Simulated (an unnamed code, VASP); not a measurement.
# Pt in VASP and in the unnamed code

Contents of INCAR:

```
PREC = Accurate ; ENCUT = 520
EDIFF = 1E-6 ; ISMEAR = 1
SIGMA = 0.03 ; LREAL = False
LASPH = True ; NELM = 100
ALGO = Normal ; ISIF = 2
LWAVE = False ; LCHARG = False
GGA = CA ; NBANDS = 11
```

Contents of KPOINTS:

```
regular mesh
0
Gamma
  14 14 14
```

The input POSCAR:

```
Pt
1.0
    0.0000000000      1.9474302061      1.9474302061
    1.9474302061      0.0000000000      1.9474302061
    1.9474302061      1.9474302061      0.0000000000
Pt
1
Direct
    0.0000000000      0.0000000000      0.0000000000
```

Input for the unnamed code:

```yaml
crystal:
  lattice:
    - [0.0, 1.9474302061, 1.9474302061]
    - [1.9474302061, 0.0, 1.9474302061]
    - [1.9474302061, 1.9474302061, 0.0]
  atoms:
    - { symbol: Pt, position: [0.0, 0.0, 0.0] }
hamiltonian:
  xc: lda
  pseudopotentials:
    kind: paw
    paw:
      Pt: "pseudopotentials/Pt.paw"
basis:
  ecutwfc: 420
  fft_grid_basis: typed
kpoints:
  mp_grid: { grid: [14, 14, 14], shift: [0, 0, 0] }
magnetization:
  spin_polarized: false
scf:
  occupations: { method: cold, width: 0.03 }
  lower_state_search: "off"
output:
  stress: true
```

Alike in both runs: task single point; functional LDA; k mesh 14 × 14 × 14; no spin polarisation.

|  | VASP | unnamed code |
| --- | --- | --- |
| version | VASP 6.6.1 | unnamed code |
| potentials or method | VASP PAW LDA potentials, release 64 (Pt), cutoff 520 eV | plane waves (420 eV) with PAW, scalar-relativistic |
| occupations | methfessel-paxton of order 1, width 0.03 eV | cold, width 0.03 eV |
| valence electrons in the cell | 10 | 18 |

|  | VASP | unnamed code | unnamed code less VASP |
| --- | --- | --- | --- |
| pressure (GPa) | 0.3 | -0.5 | -0.75 |

LDA's correlation is that of Perdew and Zunger in VASP and of Perdew and Wang (1992) in the unnamed code. VASP's potentials hold 10 valence electrons a cell and the unnamed code's 18, so a difference there can come from the potentials and not from the codes.

Neither program's run includes spin-orbit coupling.

Run times:

|  | VASP | unnamed code |
| --- | --- | --- |
| wall time | not given | 0.62 s |
| run on | 1 core | 2 threads |
| processor | Intel Xeon 6975P-C (Granite Rapids) | Arm Neoverse V2 |
| launch command | `mpirun -np 1 vasp_std > vasp.out` | `dft run input.yaml --threads 2 --pin off --max-ram 5120MiB --backend cpu --events-out ev --progress --plain --runs-dir out` |

Each time is that of a single run on a shared host, so it is rough. A time includes anything else that the run computed. The unnamed code was a development build.
